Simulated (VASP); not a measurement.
# Mo7PS16 (a cell with a defect) in VASP: single point with PBE

Aim: the single point of Mo7PS16 (a cell with a defect) with PBE.

Everything below comes from runs of VASP 6.6.1. Logs are shortened: lines on timing, memory, paths and dates and some standing lists are left out, and cuts for length are marked.

### 1 The cell of the first run

The cell holds a defect, 24 atoms: a = 6.338 Å, b = 6.338 Å, c = 12.324 Å, α = 90.00°, β = 90.00°, γ = 120.00°.

### 2 Single point, PBE

Contents of INCAR:

```
SYSTEM = Mo7PS16
ALGO = Normal
EDIFF = 1E-7
ENCUT = 520
GGA = PE
ISIF = 2
ISMEAR = -1
LASPH = .TRUE.
LCHARG = .FALSE.
LREAL = Auto
LWAVE = .FALSE.
NBANDS = 118
NELECT = 198.0
NELM = 80
PREC = Accurate
SIGMA = 0.01
```

Contents of KPOINTS:

```
k-points
0
G
  4 4 2
  0 0 0
```

Contents of POSCAR:

```
Mo7PS16
1.0
    6.3380000000      0.0000000000      0.0000000000
   -3.1690000000      5.4888690092      0.0000000000
    0.0000000000      0.0000000000     12.3240000000
P Mo S
1 7 16
Direct
    0.1666666667      0.3333333333      0.2500000000
    0.1673554103      0.8336777051      0.2500000000
    0.6663222949      0.3326445897      0.2500000000
    0.6663222949      0.8336777051      0.2500000000
    0.3333739085      0.1666260915      0.7500000000
    0.3333739085      0.6667478171      0.7500000000
    0.8332521829      0.1666260915      0.7500000000
    0.8333333333      0.6666666667      0.7500000000
    0.1666666667      0.3333333333      0.6239995297
    0.1666681570      0.8333340785      0.6236772998
    0.6666659215      0.3333318430      0.6236772998
    0.6666659215      0.8333340785      0.6236772998
    0.3307572675      0.1692427325      0.1276758444
    0.3307572675      0.6615145350      0.1276758444
    0.8384854650      0.1692427325      0.1276758444
    0.8333333333      0.6666666667      0.1236322049
    0.1666666667      0.3333333333      0.8760004703
    0.1666681570      0.8333340785      0.8763227002
    0.6666659215      0.3333318430      0.8763227002
    0.6666659215      0.8333340785      0.8763227002
    0.3307572675      0.1692427325      0.3723241556
    0.3307572675      0.6615145350      0.3723241556
    0.8384854650      0.1692427325      0.3723241556
    0.8333333333      0.6666666667      0.3763677951
```

Potentials or basis: VASP PAW PBE potentials, release 64 (P, Mo_sv, S).

Started as:

```sh
$ cat potpaw_PBE.64/P/POTCAR potpaw_PBE.64/Mo_sv/POTCAR potpaw_PBE.64/S/POTCAR > POTCAR
$ mpirun -np 1 vasp_std > vasp.out
```

OUTCAR:

```text
SYSTEM = Mo7PS16
   EDIFF = 1E-7
   ENCUT = 520
   GGA = PE
   ISIF = 2
   ISMEAR = -1
   LASPH = .TRUE.
   LREAL = Auto
   NELECT = 198.0
   NELM = 80
   PREC = Accurate

 ion  position               nearest neighbor table
   1  0.167  0.333  0.250-  13 2.35  21 2.35  15 2.35  23 2.35  22 2.35  14 2.35   3 3.17   3 3.17
                             2 3.17   4 3.17   4 3.17   2 3.17
   2  0.167  0.834  0.250-  14 2.38  22 2.38  21 2.38  13 2.38  16 2.41  24 2.41   4 3.16   3 3.16
                             1 3.17   1 3.17   4 3.18   3 3.18
   3  0.666  0.333  0.250-  15 2.38  23 2.38  21 2.38  13 2.38  16 2.41  24 2.41   2 3.16   4 3.16
                             1 3.17   1 3.17   4 3.18   2 3.18
   4  0.666  0.834  0.250-  14 2.38  22 2.38  15 2.38  23 2.38  16 2.41  24 2.41   2 3.16   3 3.16
                             1 3.17   1 3.17   2 3.18   3 3.18
   5  0.333  0.167  0.750-   9 2.40  17 2.40  11 2.40  19 2.40  18 2.40  10 2.40   7 3.17   6 3.17
                             8 3.17   8 3.17   7 3.17   6 3.17
   6  0.333  0.667  0.750-   9 2.40  17 2.40  10 2.40  18 2.40  12 2.40  20 2.40   5 3.17   7 3.17
                             8 3.17   8 3.17   5 3.17   7 3.17
   7  0.833  0.167  0.750-   9 2.40  17 2.40  11 2.40  19 2.40  12 2.40  20 2.40   5 3.17   6 3.17
                             8 3.17   8 3.17   5 3.17   6 3.17
   8  0.833  0.667  0.750-  12 2.40  20 2.40  18 2.40  10 2.40  19 2.40  11 2.40   6 3.17   6 3.17
                             7 3.17   5 3.17   5 3.17   7 3.17
   9  0.167  0.333  0.624-   5 2.40   7 2.40   6 2.40
  10  0.167  0.833  0.624-   6 2.40   5 2.40   8 2.40
  11  0.667  0.333  0.624-   7 2.40   5 2.40   8 2.40
  12  0.667  0.833  0.624-   6 2.40   7 2.40   8 2.40
  13  0.331  0.169  0.128-   1 2.35   3 2.38   2 2.38
  14  0.331  0.662  0.128-   1 2.35   2 2.38   4 2.38
[... 8 lines left out ...]
  23  0.838  0.169  0.372-   1 2.35   3 2.38   4 2.38
  24  0.833  0.667  0.376-   4 2.41   2 2.41   3 2.41

  LATTYP: Found a hexagonal cell.
 ALAT       =     6.3380000000
 C/A-ratio  =     1.9444619754

  Lattice vectors:

 A1 = (   6.3380000000,   0.0000000000,   0.0000000000)
 A2 = (  -3.1690000000,   5.4888690092,   0.0000000000)
 A3 = (   0.0000000000,   0.0000000000,  12.3240000000)

Analysis of symmetry for initial positions (statically):
=====================================================================
 Subroutine PRICEL returns:
 Original cell was already a primitive cell.

 Routine SETGRP: Setting up the symmetry group for a
 hexagonal supercell.

 Subroutine GETGRP returns: Found 12 space group operations
 (whereof  2 operations were pure point group operations)
 out of a pool of 24 trial point group operations.

The static configuration has the point symmetry C_1h.
 The point group associated with its full space group is D_3h.

Analysis of symmetry for dynamics (positions and initial velocities):
=====================================================================
 Subroutine PRICEL returns:
 Original cell was already a primitive cell.

 Routine SETGRP: Setting up the symmetry group for a
 hexagonal supercell.

 Subroutine GETGRP returns: Found 12 space group operations
 (whereof  2 operations were pure point group operations)
 out of a pool of 24 trial point group operations.

The dynamic configuration has the point symmetry C_1h.
 The point group associated with its full space group is D_3h.

 Subroutine INISYM returns: Found 12 space group operations
 (whereof  2 operations are pure point group operations),
 and found     1 'primitive' translations

----------------------------------------------------------------------------------------

                                     Primitive cell

  volume of cell :     428.7329

  direct lattice vectors                    reciprocal lattice vectors
     6.338000000  0.000000000  0.000000000     0.157778479  0.091093447  0.000000000
    -3.169000000  5.488869009  0.000000000     0.000000000  0.182186895  0.000000000
     0.000000000  0.000000000 12.324000000     0.000000000  0.000000000  0.081142486

  length of vectors
     6.338000000  6.338000000 12.324000000     0.182186895  0.182186895  0.081142486

  position of ions in fractional coordinates (direct lattice)
     0.166666667  0.333333333  0.250000000
     0.167355410  0.833677705  0.250000000
     0.666322295  0.332644590  0.250000000
     0.666322295  0.833677705  0.250000000
     0.333373909  0.166626091  0.750000000
     0.333373909  0.666747817  0.750000000
[... 16 lines left out ...]
     0.838485465  0.169242733  0.372324156
     0.833333333  0.666666667  0.376367795

  ion indices of the primitive-cell ions
   primitive index   ion index
                 1           1
                 2           2
                 3           3
                 4           4
                 5           5
                 6           6
[... 16 lines left out ...]
                23          23
                24          24

----------------------------------------------------------------------------------------

 KPOINTS: k-points

Automatic generation of k-mesh.
 Grid dimensions read from file:
 generate k-points for:    4    4    2

 Generating k-lattice:

  Cartesian coordinates                     Fractional coordinates (reciprocal lattice)
     0.039444620  0.022773362  0.000000000     0.250000000 -0.000000000  0.000000000
     0.000000000  0.045546724  0.000000000     0.000000000  0.250000000  0.000000000
     0.000000000  0.000000000  0.040571243     0.000000000  0.000000000  0.500000000

  Length of vectors
     0.045546724  0.045546724  0.040571243

  Shift w.r.t. Gamma in fractional coordinates (k-lattice)
     0.000000000  0.000000000  0.000000000

 Subroutine IBZKPT returns following result:
 ===========================================

 Found      8 irreducible k-points:

 Following reciprocal coordinates:
            Coordinates               Weight
  0.000000  0.000000  0.000000      1.000000
  0.250000  0.000000  0.000000      6.000000
  0.500000  0.000000  0.000000      3.000000
  0.250000  0.250000  0.000000      6.000000
  0.000000  0.000000  0.500000      1.000000
  0.250000  0.000000  0.500000      6.000000
  0.500000  0.000000  0.500000      3.000000
  0.250000  0.250000  0.500000      6.000000
   k-points           NKPTS =      8   k-points in BZ     NKDIM =      8   number of bands    NBANDS=    118
   number of dos      NEDOS =    301   number of ions     NIONS =     24
   total plane-waves  NPLWV = 221184
   dimension x,y,z NGX =    48 NGY =   48 NGZ =   96
   dimension x,y,z NGXF=    96 NGYF=   96 NGZF=  192
   ions per type =               1   7  16
   NGX,Y,Z   is equivalent  to a cutoff of  12.59, 12.59, 12.95 a.u.
   NGXF,Y,Z  is equivalent  to a cutoff of  25.18, 25.18, 25.90 a.u.
 SYSTEM =  Mo7PS16
   PREC   = accura    normal or accurate (medium, high low for compatibility)
   ISTART =      0    job   : 0-new  1-cont  2-samecut
   ICHARG =      2    charge: 1-file 2-atom 10-const
   ISPIN  =      1    spin polarized calculation?
   LNONCOLLINEAR =      F non collinear calculations
   LSORBIT =      F    spin-orbit coupling
   LASPH  =      T    aspherical Exc in radial PAW
   ENCUT  =  520.0 eV  38.22 Ry    6.18 a.u.  11.78 11.78 22.91*2*pi/ulx,y,z
   NELM   =     80;   NELMIN=  2; NELMDL= -5     # of ELM steps
   EDIFF  = 0.1E-06   stopping-criterion for ELM
   LREAL  =      T    real-space projection
   EDIFFG = 0.1E-05   stopping-criterion for IOM
   NSW    =      0    number of steps for IOM
   IBRION =     -1    ionic relax: 0-MD 1-quasi-New 2-CG
   NFREE  =      0    steps in history (QN), initial steepest desc. (CG)
   ISIF   =      2    stress and relaxation
   ISYM   =      2    0-nonsym 1-usesym 2-fastsym
   POTIM  = 0.5000    time-step for ionic-motion
   TEBEG  =    0.0;   TEEND  =   0.0 temperature during run
   PSTRESS=    0.0 pullay stress
   NELECT =     198.0000    total number of electrons
   NUPDOWN=      -1.0000    fix difference up-down
   EMIN   =  10.00;   EMAX   =-10.00  energy-range for DOS
   EFERMI =   0.00;   METHOD = LEGACY
   ISMEAR =    -1;   SIGMA  =   0.01  broadening in eV -4-tet -1-fermi 0-gaus
   EFERMI_NEDOS =   21; number of points for ismear=-14 and -15
   IALGO  =     38    algorithm
   IMIX   =      4    mixing-type and parameters
     AMIX     =   0.40;   BMIX     =  1.00
     AMIX_MAG =   1.60;   BMIX_MAG =  1.00
  volume/ion in A,a.u.               =      17.86       120.55
  Fermi-wavevector in a.u.,A,eV,Ry     =   1.265419  2.391295 21.786803  1.601285
  Thomas-Fermi vector in A             =   2.398673
   LORBIT       =      0    0 simple, 1 ext, 2 COOP (PROOUT), +10 PAW based schemes
   GGA     = PE    functional components
   LHFCALC =     F    Hartree Fock is set to
   AEXX    =    0.0000 exact exchange contribution
   IVDW    =     0    specifies the selected vdW correction
   LEPSILON=     F    determine dielectric tensor
   LRPA    =     F    only Hartree local field effects (RPA)
 non-spin polarized calculation
  energy-cutoff  :      520.00
  volume of cell :      428.73
 maximum number of plane-waves:     11595
 NGX is ok and might be reduce to    48

 number of electron     197.9999993 magnetization

 Free energy of the ion-electron system (eV)
  ---------------------------------------------------
  ext. energy  EPLUGINS =         0.00000000
  ---------------------------------------------------
  free energy    TOTEN  =      -170.61302855 eV

  energy without entropy =     -170.60507884  energy(sigma->0) =     -170.60905370

 E-fermi :   6.7147     XC(G=0): -10.6731

 val. band max:        6.7145685204   @ k =   0.2500   0.2500   0.5000
 cond. band min:       6.7619545470   @ k =   0.2500   0.0000   0.5000
 fundamental gap:      0.0473860265
 Fermi energy:         6.7147157590

 k-point     1 :       0.0000    0.0000    0.0000
  band No.  band energies     occupation
      1     -54.2389      2.00000
      2     -54.2189      2.00000
      3     -54.2087      2.00000
      4     -54.2087      2.00000
      5     -54.1797      2.00000
      6     -54.1797      2.00000
[... 103 lines left out ...]
    110       9.4771      0.00000
    111       9.4771      0.00000
[... 796 lines left out ...]
    110       9.2019      0.00000
    111       9.2104      0.00000
 [bands above 111 left out]

------------------------ aborting loop because EDIFF is reached ----------------------------------------

  FORCE on cell =-STRESS in cart. coord.  units (eV):
  Direction    XX          YY          ZZ          XY          YZ          ZX
  --------------------------------------------------------------------------------------
  -------------------------------------------------------------------------------------
  Total        2.0632206      2.0632206     -8.2647014      0.0000000     -0.0000000      0.0000000
  in kB        7.7102675      7.7102675    -30.8852385      0.0000000     -0.0000000      0.0000000
  external PRESSURE =      -5.1549012 kB  Pullay stress =       0.0000000 kB

 VOLUME and BASIS-vectors are now :
 -----------------------------------------------------------------------------
  energy-cutoff  :      520.00
  volume of cell :      428.73
      direct lattice vectors                 reciprocal lattice vectors
     6.338000000  0.000000000  0.000000000     0.157778479  0.091093447  0.000000000
    -3.169000000  5.488869009  0.000000000     0.000000000  0.182186895  0.000000000
     0.000000000  0.000000000 12.324000000     0.000000000  0.000000000  0.081142486

 POSITION                                       TOTAL-FORCE (eV/Angst)
 -----------------------------------------------------------------------------------
      0.00000      1.82962      3.08100         0.000000     -0.000000     -0.000000
     -1.58123      4.57595      3.08100         0.008656      0.004997     -0.000000
      3.16900      1.82584      3.08100         0.000000     -0.009995     -0.000000
      1.58123      4.57595      3.08100        -0.008656      0.004997     -0.000000
      1.58489      0.91459      9.24300        -0.007768      0.004485     -0.000000
     -0.00000      3.65969      9.24300        -0.000000     -0.008970     -0.000000
[... 16 lines left out ...]
      4.77799      0.92895      4.58852         0.010288      0.005940     -0.021940
      3.16900      3.65925      4.63836         0.000000     -0.000000     -0.013357
 -----------------------------------------------------------------------------------
    total drift:                                0.000004     -0.000002      0.000000

  FREE ENERGIE OF THE ION-ELECTRON SYSTEM (eV)
  ---------------------------------------------------
  free  energy   TOTEN  =      -170.6130285489 eV

  energy  without entropy=     -170.6050788437  energy(sigma->0) =     -170.60905370
```

Wall time 26 min (1 thread of Intel Xeon 8481C, shared host); peak memory 0.64 GiB.

Results:

* Free energy: -170.6130 eV
* Largest force: 0.025 eV/Å

Forces on the atoms (eV/Å):
```
P    0.000  0.000  0.000
Mo   0.009  0.005  0.000
Mo   0.000 -0.010  0.000
Mo  -0.009  0.005  0.000
Mo  -0.008  0.004  0.000
Mo   0.000 -0.009  0.000
Mo   0.008  0.004  0.000
Mo   0.000  0.000  0.000
S    0.000  0.000  0.013
S    0.000  0.000  0.014
S    0.000  0.000  0.014
S    0.000  0.000  0.014
S   -0.010  0.006  0.022
S    0.000 -0.012  0.022
S    0.010  0.006  0.022
S    0.000  0.000  0.013
S    0.000  0.000 -0.013
S    0.000  0.000 -0.014
S    0.000  0.000 -0.014
S    0.000  0.000 -0.014
S   -0.010  0.006 -0.022
S    0.000 -0.012 -0.022
S    0.010  0.006 -0.022
S    0.000  0.000 -0.013
```

Caveat: the cell carries a net charge on a neutralising background, which shifts energy and pressure; the cell is charged against a uniform background, so pressure and absolute levels hang on convention.
